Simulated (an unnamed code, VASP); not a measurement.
## MgCdC4N4: VASP beside the unnamed code

```
CELL_PARAMETERS angstrom
6.26472 0.00000 0.00000
0.00000 6.26472 0.00000
0.00000 0.00000 6.26472
ATOMIC_POSITIONS crystal
Mg 0.50000 0.50000 0.50000
Cd 0.00000 0.00000 0.00000
C 0.20471 0.20471 0.20471
C 0.20471 0.79529 0.79529
C 0.79529 0.20471 0.79529
C 0.79529 0.79529 0.20471
N 0.31197 0.31197 0.31197
N 0.31197 0.68803 0.68803
N 0.68803 0.31197 0.68803
N 0.68803 0.68803 0.31197
```

Alike in both runs: functional PBE; k mesh 4 × 4 × 4; occupations gaussian, width 0.1 eV; no spin polarisation.

The unnamed code relaxed the structure, and its values are those at the end. VASP's run is a single point on that final structure, the one shown.

|  | VASP | unnamed code |
| --- | --- | --- |
| version | VASP 6.6.1 | unnamed code |
| potentials or method | VASP PAW PBE potentials, release 64 (Mg_sv, Cd_sv_GW, C, N) | scalar-relativistic, plane waves, PAW |
| plane-wave cutoff (eV) | 840 | 420 |
| valence electrons in the cell | 66 | 66 |

```tsv
	VASP	unnamed code	unnamed code less VASP
gap on the k mesh at the Fermi level (eV)	6.15	6.15	+0.001
least direct gap on the mesh (eV)	6.28	6.28	+0.003
pressure (GPa)	0.6	0.3	-0.33
rms of the force components (eV/Å)	0.199	0.010	-0.1893
```

One of these differences is far larger than is usual between the two programs; its cause wasn't traced.

Noted on VASP's run: the standard files for N, O and F lose accuracy on very short bonds.

How long it took:

|  | VASP | unnamed code |
| --- | --- | --- |
| wall time | not given | 51 s |
| run on | 1 core | 1 thread |
| processor | Intel Xeon 6975P-C (Granite Rapids) | Arm Neoverse V1 |
| launch command | `mpirun -np 1 vasp_std > vasp.out` | `dft run input.yaml --threads 1 --pin off --max-ram 2560MiB --backend cpu --events-out ev --progress --plain --runs-dir out` |

Each time is that of a single run on a host shared with other jobs, which can slow it. The unnamed code's time covers its whole relaxation, of 5 steps. The unnamed code was a development build.
